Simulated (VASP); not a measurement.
# ZrC (I4/mmm) in VASP: a series of runs

Runs on ZrC. Level: PBE. Tasks: single point.

Everything below comes from runs of VASP 6.6.1. Logs are shortened: lines on timing, memory, paths and dates and some standing lists are left out, and cuts for length are marked.

## Step 1: The cell of the first run

Symmetry: I4/mmm, No. 139, tetragonal system. The conventional cell has a = 3.324 Å, b = 3.324 Å, c = 4.771 Å, α = 90.00°, β = 90.00°, γ = 90.00°. Within 3.1 Å of Zr (site symmetry 4/mmm) lie 6 C at 2.35 to 2.39 Å. Within 3.1 Å of C (site symmetry 4/mmm) lie 6 Zr at 2.35 to 2.39 Å.

## Step 2: Single point, PBE (strain +0.000 along x and y, +0.015 along z)

The input, INCAR:

```
  ALGO = Normal
  EDIFF = 1E-6
  ENCUT = 520
  GGA = PE
  ISIF = 2
  ISMEAR = 0
  LASPH = T
  LCHARG = F
  LREAL = F
  LWAVE = F
  NBANDS = 15
  NELM = 60
  PREC = Accurate
  SIGMA = 0.15
```

The input, KPOINTS:

```
k-points
0
Gamma
  18 18 18
```

The input, POSCAR:

```
ZrC
1.0
    0.0000000000      2.3502100000      2.3854631500
    2.3502100000      0.0000000000      2.3854631500
    2.3502100000      2.3502100000      0.0000000000
Zr C
1 1
Direct
    0.5000000000      0.5000000000      0.5000000000
    0.0000000000      0.0000000000      0.0000000000
```

Potentials or basis: VASP PAW PBE potentials, release 64 (Zr_sv, C).

Command:

```
> cat potpaw_PBE.64/Zr_sv/POTCAR potpaw_PBE.64/C/POTCAR > POTCAR
> mpirun -np 1 vasp_std > vasp.out
```

OUTCAR:

```text
EDIFF = 1E-6
   ENCUT = 520
   GGA = PE
   ISIF = 2
   ISMEAR = 0
   LASPH = T
   LREAL = F
   NELM = 60
   PREC = Accurate

 ion  position               nearest neighbor table
   1  0.500  0.500  0.500-   2 2.35   2 2.35   2 2.35   2 2.35   2 2.39   2 2.39
   2  0.000  0.000  0.000-   1 2.35   1 2.35   1 2.35   1 2.35   1 2.39   1 2.39

  LATTYP: Found a body centered tetragonal cell.
 ALAT       =     3.3236988564
 C/A-ratio  =     1.4354267658

  Lattice vectors:

 A1 = (  -2.3502100000,   0.0000000000,   2.3854631500)
 A2 = (   2.3502100000,   0.0000000000,   2.3854631500)
 A3 = (   0.0000000000,   2.3502100000,  -2.3854631500)

Analysis of symmetry for initial positions (statically):
=====================================================================
 Subroutine PRICEL returns:
 Original cell was already a primitive cell.

 Routine SETGRP: Setting up the symmetry group for a
 body centered tetragonal supercell.

 Subroutine GETGRP returns: Found 16 space group operations
 (whereof 16 operations were pure point group operations)
 out of a pool of 16 trial point group operations.

The static configuration has the point symmetry D_4h.

Analysis of symmetry for dynamics (positions and initial velocities):
=====================================================================
 Subroutine PRICEL returns:
 Original cell was already a primitive cell.

 Routine SETGRP: Setting up the symmetry group for a
 body centered tetragonal supercell.

 Subroutine GETGRP returns: Found 16 space group operations
 (whereof 16 operations were pure point group operations)
 out of a pool of 16 trial point group operations.

The dynamic configuration has the point symmetry D_4h.

 Subroutine INISYM returns: Found 16 space group operations
 (whereof 16 operations are pure point group operations),
 and found     1 'primitive' translations

----------------------------------------------------------------------------------------

                                     Primitive cell

  volume of cell :      26.3521

  direct lattice vectors                    reciprocal lattice vectors
     0.000000000  2.350210000  2.385463150    -0.212746946  0.212746946  0.209602902
     2.350210000  0.000000000  2.385463150     0.212746946 -0.212746946  0.209602902
     2.350210000  2.350210000  0.000000000     0.212746946  0.212746946 -0.209602902

  length of vectors
     3.348719380  3.348719380  3.323698856     0.366682291  0.366682291  0.366682291

  position of ions in fractional coordinates (direct lattice)
     0.500000000  0.500000000  0.500000000
     0.000000000  0.000000000  0.000000000
[... 84 lines left out ...]
   ISYM   =      2    0-nonsym 1-usesym 2-fastsym
   POTIM  = 0.5000    time-step for ionic-motion
   TEBEG  =    0.0;   TEEND  =   0.0 temperature during run
   PSTRESS=    0.0 pullay stress
   NELECT =      16.0000    total number of electrons
   NUPDOWN=      -1.0000    fix difference up-down
   EMIN   =  10.00;   EMAX   =-10.00  energy-range for DOS
   EFERMI =   0.00;   METHOD = LEGACY
   ISMEAR =     0;   SIGMA  =   0.15  broadening in eV -4-tet -1-fermi 0-gaus
   EFERMI_NEDOS =   21; number of points for ismear=-14 and -15
   IALGO  =     38    algorithm
   IMIX   =      4    mixing-type and parameters
     AMIX     =   0.40;   BMIX     =  1.00
     AMIX_MAG =   1.60;   BMIX_MAG =  1.00
  volume/ion in A,a.u.               =      13.18        88.92
  Fermi-wavevector in a.u.,A,eV,Ry     =   1.386254  2.619640 26.146318  1.921700
  Thomas-Fermi vector in A             =   2.510587
   LORBIT       =      0    0 simple, 1 ext, 2 COOP (PROOUT), +10 PAW based schemes
   GGA     = PE    functional components
   LHFCALC =     F    Hartree Fock is set to
   AEXX    =    0.0000 exact exchange contribution
   IVDW    =     0    specifies the selected vdW correction
   LEPSILON=     F    determine dielectric tensor
   LRPA    =     F    only Hartree local field effects (RPA)
 non-spin polarized calculation
 Gauss-broadening in eV      SIGMA  =   0.15
  energy-cutoff  :      520.00
  volume of cell :       26.35
 maximum number of plane-waves:       725
 NGX is ok and might be reduce to    28

 number of electron      16.0000000 magnetization

 Free energy of the ion-electron system (eV)
  ---------------------------------------------------
  ext. energy  EPLUGINS =         0.00000000
  ---------------------------------------------------
  free energy    TOTEN  =       -19.45820876 eV

  energy without entropy =      -19.45461814  energy(sigma->0) =      -19.45641345

 E-fermi :   9.4528     XC(G=0): -12.0595

 val. band max:        9.4500812937   @ k =   0.3889   0.3333   0.0000
 cond. band min:       9.4676866214   @ k =   0.1111  -0.0000   0.0556
 fundamental gap:      0.0176053277
 Fermi energy:         9.4528015806

 k-point     1 :       0.0000    0.0000    0.0000
  band No.  band energies     occupation
      1     -38.7204      2.00000
      2     -16.4502      2.00000
      3     -16.4356      2.00000
      4     -16.4356      2.00000
      5      -1.8115      2.00000
      6      10.3259      0.00000
      7      10.3977      0.00000
      8      10.3977      0.00000
      9      10.4356      0.00000
     10      10.5798      0.00000
     11      10.5798      0.00000
     12      12.1149      0.00000
     13      12.2945      0.00000
     14      16.5984      0.00000
[... 401 lines left out ...]
      2     -16.8403      2.00000
      3     -16.5139      2.00000
      4     -16.4563      2.00000
      5      -0.6102      2.00000
      6       6.7884      2.00000
      7       7.6429      2.00000
      8       7.8905      2.00000
      9      11.6537      0.00000
     10      11.9667      0.00000
     11      12.5491      0.00000
     12      15.1204      0.00000
     13      16.6597      0.00000
     14      18.5144      0.00000
     15      22.4217      0.00000

 [... further k-points ...]
[... 5 lines left out ...]
  --------------------------------------------------------------------------------------
  -------------------------------------------------------------------------------------
  Total       -0.0151356     -0.0151356     -0.8345376      0.0000000      0.0000000      0.0000000
  in kB       -0.9202226     -0.9202226    -50.7388279      0.0000000      0.0000000      0.0000000
  external PRESSURE =     -17.5264244 kB  Pullay stress =       0.0000000 kB

 VOLUME and BASIS-vectors are now :
 -----------------------------------------------------------------------------
  energy-cutoff  :      520.00
  volume of cell :       26.35
      direct lattice vectors                 reciprocal lattice vectors
     0.000000000  2.350210000  2.385463150    -0.212746946  0.212746946  0.209602902
     2.350210000  0.000000000  2.385463150     0.212746946 -0.212746946  0.209602902
     2.350210000  2.350210000  0.000000000     0.212746946  0.212746946 -0.209602902

 POSITION                                       TOTAL-FORCE (eV/Angst)
 -----------------------------------------------------------------------------------
      2.35021      2.35021      2.38546         0.000000      0.000000      0.000000
      0.00000      0.00000      0.00000        -0.000000     -0.000000      0.000000
 -----------------------------------------------------------------------------------
    total drift:                                0.000000      0.000000      0.000000

  FREE ENERGIE OF THE ION-ELECTRON SYSTEM (eV)
  ---------------------------------------------------
  free  energy   TOTEN  =       -19.4582087614 eV

  energy  without entropy=      -19.4546181385  energy(sigma->0) =      -19.45641345
```

OSZICAR:

```text
N       E                     dE             d eps       ncg     rms          rms(c)
DAV:   1     0.100422338573E+03    0.10042E+03   -0.85631E+03 14400   0.107E+03
DAV:   2    -0.166851638878E+02   -0.11711E+03   -0.10961E+03 18355   0.287E+02
DAV:   3    -0.228273526248E+02   -0.61422E+01   -0.61028E+01 24206   0.551E+01
DAV:   4    -0.229473447176E+02   -0.11999E+00   -0.11993E+00 17537   0.576E+00
DAV:   5    -0.229489785020E+02   -0.16338E-02   -0.16337E-02 19102   0.546E-01    0.198E+01
DAV:   6    -0.195882828904E+02    0.33607E+01   -0.64861E+00 17131   0.227E+01    0.683E+00
DAV:   7    -0.194748831338E+02    0.11340E+00   -0.62070E-01 16580   0.593E+00    0.597E+00
DAV:   8    -0.194982884151E+02   -0.23405E-01   -0.35257E-01 17308   0.464E+00    0.513E+00
DAV:   9    -0.194596310912E+02    0.38657E-01   -0.64088E-02 15877   0.186E+00    0.100E+00
DAV:  10    -0.194582137114E+02    0.14174E-02   -0.65391E-03 19020   0.657E-01    0.505E-02
DAV:  11    -0.194582160997E+02   -0.23883E-05   -0.15850E-04 16833   0.116E-01    0.525E-02
DAV:  12    -0.194582102375E+02    0.58622E-05   -0.45600E-06 18578   0.178E-02    0.153E-02
DAV:  13    -0.194582088257E+02    0.14118E-05   -0.18788E-06 17746   0.891E-03    0.271E-03
DAV:  14    -0.194582087614E+02    0.64273E-07   -0.66812E-08  9377   0.175E-03
   1 F= -.19458209E+02 E0= -.19456413E+02  d E =-.359062E-02
```

Run time: 91 s. Hardware: 1 thread of Intel Xeon 6975P-C (Granite Rapids), shared host; peak memory 0.31 GiB.

What came out:

| Property | Result |
| --- | --- |
| Free energy | -19.4582 eV |
| Pressure | -1.8 GPa |
| Band gap on the k mesh | zero (bands 8 and 9 overlap by 1.33 eV) |

Levels at points of the mesh, in eV from the Fermi level:
| k point | band 6 | band 7 | band 8 | band 9 | band 10 | band 11 |
| --- | --- | --- | --- | --- | --- | --- |
| (0.00, 0.00, 0.00) | 0.87 | 0.94 | 0.94 | 0.98 | 1.13 | 1.13 |
| (0.50, 0.00, 0.00) | -5.25 | -2.91 | -2.88 | 4.36 | 4.46 | 5.23 |
| (0.50, 0.50, 0.00) | -2.20 | -1.71 | 0.09 | 0.09 | 4.36 | 5.54 |
| (0.50, 0.00, 0.50) | -2.04 | -1.73 | -0.02 | 0.04 | 4.36 | 5.47 |

Caveat: the cell differs from its parent crystal (strain +0.000 along x and y, +0.015 along z).

## Step 3: Single point, PBE (strain +0.000 along x and y, +0.030 along z)

The input, INCAR:

```
SYSTEM = ZrC
PREC = Accurate
ENCUT = 520
EDIFF = 1E-6
ISMEAR = 0
SIGMA = 0.15
LREAL = .False.
LASPH = .True.
NELM = 80
ALGO = Normal
ISIF = 2
LWAVE = .False.
LCHARG = .True.
GGA = PE
LELF = .True.
LVHAR = .True.
NBANDS = 15
```

The input, KPOINTS:

```
Automatic mesh
0
Gamma
  18 18 18
  0 0 0
```

The input, POSCAR:

```
ZrC
1.0
    0.0000000000      2.3502100000      2.4207163000
    2.3502100000      0.0000000000      2.4207163000
    2.3502100000      2.3502100000      0.0000000000
Zr C
1 1
Direct
    0.5000000000      0.5000000000      0.5000000000
    0.0000000000      0.0000000000      0.0000000000
```

Potentials or basis: VASP PAW PBE potentials, release 64 (Zr_sv, C).

Command:

```
> cat potpaw_PBE.64/Zr_sv/POTCAR potpaw_PBE.64/C/POTCAR > POTCAR
> mpirun -np 1 vasp_std > vasp.out
```

It took 92 s on 1 thread of Intel Xeon 6975P-C (Granite Rapids), shared host; peak memory 0.31 GiB.

Results (log left out):

* Free energy: -19.4392 eV
* Pressure: -4.6 GPa
* Band gap on the k mesh: zero (bands 8 and 9 overlap by 1.36 eV)

Stress tensor (GPa, compression positive):
```
 -1.53   0.00   0.00
  0.00  -1.53   0.00
  0.00   0.00 -10.59
```

Levels at points of the mesh, in eV from the Fermi level:
```tsv
k point	band 4	band 5	band 6	band 7	band 8	band 9	band 10	band 11	band 12	band 13
(0.00, 0.00, 0.00)	-25.95	-11.21	0.83	0.89	0.96	0.96	1.17	1.17	2.50	2.88
(0.50, 0.00, 0.00)	-26.00	-8.28	-5.19	-2.88	-2.83	4.24	4.43	5.15	6.38	9.45
(0.50, 0.50, 0.00)	-26.18	-10.05	-2.31	-1.65	0.12	0.12	4.28	5.43	5.43	7.42
(0.50, 0.00, 0.50)	-26.22	-10.03	-2.01	-1.69	-0.09	0.03	4.26	5.28	5.60	7.73
```

Caveat: the cell differs from its parent crystal (strain +0.000 along x and y, +0.030 along z); the stress differs along the axes, from -11 to -2 GPa.

## Step 4: Single point, PBE (strain +0.015 along x and y, +0.000 along z)

The input, INCAR:

```
ALGO     = Normal         # electronic algorithm
EDIFF    = 1E-6           # SCF threshold, eV
ENCUT    = 520            # plane-wave cutoff, eV
GGA      = PE             # functional
ISIF     = 2              # what is computed and relaxed
ISMEAR   = 0              # smearing method
LASPH    = T              # aspherical terms in the spheres
LCHARG   = F              # write CHGCAR
LREAL    = F              # projectors in reciprocal space
LWAVE    = F              # write WAVECAR
NBANDS   = 15             # bands
NELM     = 60             # most SCF steps
PREC     = Accurate       # precision mode
SIGMA    = 0.15           # smearing width, eV
```

The input, KPOINTS:

```
k-points
0
Gamma
  18 18 18
```

The input, POSCAR:

```
ZrC
1.0
    0.0000000000      2.3854631500      2.3502100000
    2.3854631500      0.0000000000      2.3502100000
    2.3854631500      2.3854631500      0.0000000000
Zr C
1 1
Direct
    0.5000000000      0.5000000000      0.5000000000
    0.0000000000      0.0000000000      0.0000000000
```

Command:

```
> cat potpaw_PBE.64/Zr_sv/POTCAR potpaw_PBE.64/C/POTCAR > POTCAR
> mpirun -np 1 vasp_std > vasp.out
```

It took 89 s on 1 thread of Intel Xeon 6975P-C (Granite Rapids), shared host; peak memory 0.31 GiB.

Results (log left out):

```yaml
Free_energy: -19.4501 eV
Pressure: -4.9 GPa
Band_gap_on_the_k_mesh: zero (bands 8 and 9 overlap by 1.42 eV)
```

Stress tensor (GPa, compression positive):
```
-6.47  0.00  0.00
 0.00 -6.47  0.00
 0.00  0.00 -1.62
```

Levels at points of the mesh, in eV from the Fermi level:
```csv
k point,band 4,band 5,band 6,band 7,band 8,band 9,band 10,band 11,band 12,band 13
"(0.00, 0.00, 0.00)",-25.95,-11.21,0.89,0.89,0.96,1.03,1.03,1.17,2.63,2.78
"(0.50, 0.00, 0.00)",-26.02,-8.28,-5.19,-2.86,-2.84,4.28,4.38,5.14,6.39,9.63
"(0.50, 0.50, 0.00)",-26.23,-10.03,-2.01,-1.70,-0.03,-0.03,4.29,5.44,5.44,7.71
"(0.50, 0.00, 0.50)",-26.20,-10.03,-2.16,-1.67,0.02,0.08,4.27,5.36,5.51,7.57
```

Caveat: the cell differs from its parent crystal (strain +0.015 along x and y, +0.000 along z); the cell stands under tension.

## Step 5: Single point, PBE (strain +0.030 along x and y, +0.000 along z)

The input, INCAR:

```
ALGO = Normal ; EDIFF = 1E-6
ENCUT = 520 ; GGA = PE
ISIF = 2 ; ISMEAR = 0
LASPH = True ; LCHARG = True
LELF = True ; LREAL = False
LVHAR = True ; LWAVE = False
NBANDS = 15 ; NELM = 100
PREC = Accurate ; SIGMA = 0.15
```

KPOINTS is that of step 4.

The input, POSCAR:

```
ZrC
1.0
    0.0000000000      2.4207163000      2.3502100000
    2.4207163000      0.0000000000      2.3502100000
    2.4207163000      2.4207163000      0.0000000000
Zr C
1 1
Direct
    0.5000000000      0.5000000000      0.5000000000
    0.0000000000      0.0000000000      0.0000000000
```

Command:

```
> cat potpaw_PBE.64/Zr_sv/POTCAR potpaw_PBE.64/C/POTCAR > POTCAR
> mpirun -np 1 vasp_std > vasp.out
```

Wall time 86 s (1 thread of Intel Xeon 6975P-C (Granite Rapids), shared host); peak memory 0.32 GiB.

The run converged. Its results:

| Quantity | Value |
| --- | --- |
| Free energy | -19.4016 eV |
| Pressure | -10.2 GPa |
| Band gap on the k mesh | zero (bands 8 and 9 overlap by 1.50 eV) |

Stress tensor (GPa, compression positive):
```
-13.03   0.00   0.00
  0.00 -13.03   0.00
  0.00   0.00  -4.47
```

Levels at points of the mesh, in eV from the Fermi level:
| k point | band 6 | band 7 | band 8 | band 9 | band 10 | band 11 |
| --- | --- | --- | --- | --- | --- | --- |
| (0.00, 0.00, 0.00) | 0.86 | 0.86 | 0.97 | 0.97 | 0.99 | 1.24 |
| (0.50, 0.00, 0.00) | -5.08 | -2.78 | -2.74 | 4.08 | 4.28 | 4.97 |
| (0.50, 0.50, 0.00) | -1.94 | -1.63 | -0.11 | -0.11 | 4.14 | 5.24 |
| (0.50, 0.00, 0.50) | -2.24 | -1.57 | -0.01 | 0.10 | 4.10 | 5.09 |

Caveat: the cell differs from its parent crystal (strain +0.030 along x and y, +0.000 along z); the stress differs along the axes, from -13 to -4 GPa.

## Step 6: Summary

```tsv
cell	gap on the mesh (eV)	pressure (GPa)
a = 3.349, b = 3.349, c = 3.324 Å, angles 60.2, 60.2, 59.5°, 2 atoms	none	-1.8
a = 3.374, b = 3.374, c = 3.324 Å, angles 60.5, 60.5, 59.0°, 2 atoms	none	-4.6
a = 3.349, b = 3.349, c = 3.374 Å, angles 59.8, 59.8, 60.5°, 2 atoms	none	-4.9
a = 3.374, b = 3.374, c = 3.423 Å, angles 59.5, 59.5, 61.0°, 2 atoms	none	-10.2
```

Alike in all rows: task single point; level PBE; potentials or basis VASP PAW PBE potentials, release 64 (Zr_sv, C); no spin polarisation; k mesh 18 × 18 × 18; cutoff (eV) 520; smearing gaussian 0.15 eV.

Caveats: the stress differs along the axes, from -11 to -2 GPa (at least some runs); the cell stands under tension (at least some runs); the stress differs along the axes, from -13 to -4 GPa (at least some runs).

Absolute energies hang on the potentials; compare differences alone.

The gap in the log of VASP goes by the Fermi energy; the results here count the filled bands.